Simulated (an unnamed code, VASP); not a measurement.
## Two plane-wave programs on Ti

```
CELL_PARAMETERS angstrom
0.00000 2.05521 2.05521
2.05521 0.00000 2.05521
2.05521 2.05521 0.00000
ATOMIC_POSITIONS crystal
Ti 0.00000 0.00000 0.00000
```

Alike in both runs: functional r2SCAN; k mesh 24 × 24 × 24; occupations gaussian, width 0.1 eV; no spin polarisation.

The unnamed code relaxed the structure, and its values are those at the end. VASP's run is a single point on that final structure, the one shown.

```csv
,VASP,unnamed code
version,VASP 6.6.1,unnamed code
potentials or method,"VASP PAW PBE potentials, release 64 (Ti_sv)","scalar-relativistic, plane waves, PAW"
plane-wave cutoff (eV),520,500
valence electrons in the cell,12,12
```

|  | VASP | unnamed code | unnamed code less VASP |
| --- | --- | --- | --- |
| gap on the k mesh at the Fermi level (eV) | none | none | - |
| pressure (GPa) | 0.4 | 0.0 | -0.39 |

VASP's potentials were made for PBE, not for r2SCAN. A gap of «none» marks a metal or a gap that the smearing closes.
